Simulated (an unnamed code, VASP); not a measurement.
One calculation of BeS, two programs

```
Be S
1.0
     0.00000    2.45865    2.45865
     2.45865    0.00000    2.45865
     2.45865    2.45865    0.00000
Be S
1 1
Direct
  0.00000 0.00000 0.00000
  0.25000 0.25000 0.25000
```

Change from the starting cell: hydrostatic strain +1.0%.

Alike in both runs: task single point; functional HSE06; k mesh 6 × 6 × 6; no spin polarisation.

```csv
,VASP,unnamed code
version,VASP 6.6.1,unnamed code
potentials or method,"VASP PAW PBE potentials, release 64 (Be, S)","plane waves, PAW"
plane-wave cutoff (eV),520,420
occupations,"gaussian, width 0.01 eV",fixed
valence electrons in the cell,8,8
```

```tsv
	VASP	unnamed code	unnamed code less VASP
gap on the k mesh at the Fermi level (eV)	4.14	4.15	+0.008
pressure (GPa)	-3.7	-3.6	+0.13
```

The unnamed code's warnings: stress exchange threshold loose, stress scf threshold loose.

Time and hardware:

- unnamed code: 37 s of wall time on 1 NVIDIA H100 GPU, with 2 threads of an AMD EPYC 7R13 (Zen 3).

Each time is that of a single run on a host shared with other jobs, which can slow it. A time includes anything else that the run computed. The unnamed code was a development build.
